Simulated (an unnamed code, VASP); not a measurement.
Ta2F: VASP beside the unnamed code

The input INCAR:

```
ALGO     = Normal         # electronic algorithm
EDIFF    = 1E-6           # SCF threshold, eV
ENCUT    = 520            # plane-wave cutoff, eV
GGA      = PE             # functional
ISIF     = 2              # what is computed and relaxed
ISMEAR   = 0              # smearing method
ISPIN    = 2              # spin polarisation
LASPH    = True           # aspherical terms in the spheres
LCHARG   = False          # write CHGCAR
LMAXMIX  = 4              # l up to which the mixer works
LORBIT   = 11             # projections on sites
LREAL    = False          # projectors in reciprocal space
LWAVE    = False          # write WAVECAR
MAGMOM   = 1 1 0          # initial moments
NBANDS   = 26             # bands
NELM     = 150            # most SCF steps
PREC     = Accurate       # precision mode
SIGMA    = 0.1            # smearing width, eV
```

The input KPOINTS:

```
k-points
0
Gamma
  6 6 4
```

The input POSCAR:

```
Ta2F
1.0
    2.7567820518      0.0000000000      0.0000000000
    0.0000000000      2.7567820518      0.0000000000
    0.0000000000      0.0000000000      6.9776855220
Ta F
2 1
Direct
    0.0000000000      0.0000000000      0.2996393516
    0.0000000000      0.0000000000      0.7003606484
    0.0000000000      0.0000000000      0.0000000000
```

Input for the unnamed code:

```yaml
crystal:
  lattice:
    - [2.7567820518, 0.0, 0.0]
    - [0.0, 2.7567820518, 0.0]
    - [0.0, 0.0, 6.977685522]
  atoms:
    - { symbol: Ta, position: [0.0, 0.0, 0.2996393516], spin: 1.0 }
    - { symbol: Ta, position: [0.0, 0.0, 0.7003606484], spin: 1.0 }
    - { symbol: F, position: [0.0, 0.0, 0.0] }
basis:
  ecutwfc: 420
kpoints:
  mp_grid: { grid: [6, 6, 4] }
hamiltonian:
  xc: pbe
scf:
  occupations: { method: gaussian, width: 0.1 }
  lower_state_search: "off"
output:
  forces: true
  stress: true
  eigenvalues: true
  populations: true
magnetization:
  spin_polarized: true
```

Alike in both runs: task single point; functional PBE; k mesh 6 × 6 × 4; occupations gaussian, width 0.1 eV; collinear spin.

```csv
,VASP,unnamed code
version,VASP 6.6.1,unnamed code
potentials or method,"VASP PAW PBE potentials, release 64 (Ta_pv, F)","scalar-relativistic, plane waves, PAW"
plane-wave cutoff (eV),520,420
valence electrons in the cell,29,33
```

```csv
,VASP,unnamed code,unnamed code less VASP
gap on the k mesh at the Fermi level (eV),none,none,-
pressure (GPa),0.1,0.1,-0.03
"traceless stress, the component that is largest in VASP (GPa)",0.27,0.05,-0.220
rms of the force components (eV/Å),0.020,0.002,-0.0183
net moment per atom (μB),0.00,0.00,0.000
```

Atom by atom the forces differ by 0.018 eV/Å (rms over components). A gap of «none» marks a metal or a gap that the smearing closes. VASP's potentials hold 29 valence electrons a cell and the unnamed code's 33, so a difference there can come from the potentials and not from the codes. The unnamed code's warnings: seeded moment not kept.

The k mesh is coarse, so the values compare programs but aren't converged. Neither program's run includes spin-orbit coupling.

Cost of the runs:

- unnamed code: 6 s of wall time on 1 thread of an Intel Xeon Platinum 8488C (Sapphire Rapids), started by `dft run input.yaml --threads 1 --pin off --max-ram 2560MiB --backend cpu --events-out ev --progress --plain --runs-dir out`.

Each run was timed once on a shared host, so it is rough. A run may also have computed things that aren't shown. The unnamed code was a development build. These times show the scale of the cost.
